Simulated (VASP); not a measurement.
The system is Cd16S15 (a cell with a defect).

```
CELL_PARAMETERS angstrom
8.24700 0.00000 0.00000
-4.12350 7.14211 0.00000
0.00000 0.00000 13.42126
ATOMIC_POSITIONS crystal
Cd 0.29863 0.14806 0.29175
Cd 0.33956 0.16688 0.74668
Cd 0.32437 0.65899 0.25349
Cd 0.32997 0.65909 0.74123
Cd 0.81955 0.15906 0.24431
Cd 0.84710 0.16653 0.75008
Cd 0.82171 0.64982 0.24474
Cd 0.85115 0.67810 0.75039
Cd 0.18553 0.28620 0.47631
Cd 0.16335 0.33418 0.00341
Cd 0.18905 0.90930 0.47916
Cd 0.16406 0.83860 0.00422
Cd 0.79120 0.40011 0.51397
Cd 0.65575 0.33200 0.00675
Cd 0.63941 0.82129 0.50005
Cd 0.65523 0.83147 0.99647
S 0.15874 0.32403 0.19355
S 0.17154 0.32749 0.67460
S 0.16128 0.83540 0.19474
S 0.17671 0.84252 0.67409
S 0.62702 0.30984 0.19924
S 0.68163 0.34173 0.68985
S 0.65426 0.82359 0.18713
S 0.66922 0.83290 0.68962
S 0.32972 0.16731 0.93629
S 0.30638 0.64987 0.44255
S 0.32235 0.66302 0.93415
S 0.83427 0.15553 0.43608
S 0.82984 0.16899 0.94059
S 0.84052 0.68801 0.43517
S 0.83070 0.66509 0.94095
```

Base run:

* Program: VASP 6.6.1
* Functional: r2SCAN
* Potentials or basis: VASP PAW PBE potentials, release 64 (Cd, S)
* Cutoff: 440 eV
* k mesh: 1 × 1 × 1, shifted
* Occupations: fermi-dirac, width 0.05 eV
* Spin: no spin polarisation

Its results: band gap on the k mesh 2.20 eV; pressure -0.6 GPa; largest force 0.219 eV/Å.

Problem. The run is repeated on the same cell with these changes: functional from r2SCAN to PBEsol; cutoff from 440 eV to 400 eV. What comes out?

Solution. Band gap on the k mesh 1.84 eV; pressure -2.3 GPa; largest force 0.138 eV/Å.

Caveats: the PAW data sets were made with another functional, which shifts forces and pressure a little.

A k mesh can miss the band edges.

Wall time of the runs with 31 atoms in the input: PBEsol single point, 21 min; r2SCAN single point, 66 min. They ran on one MPI rank of virtual AMD Turin. Launch command: `mpirun -np 1 vasp_std > vasp.out`. Each time covers all that its run computed. The hosts were shared with other jobs.
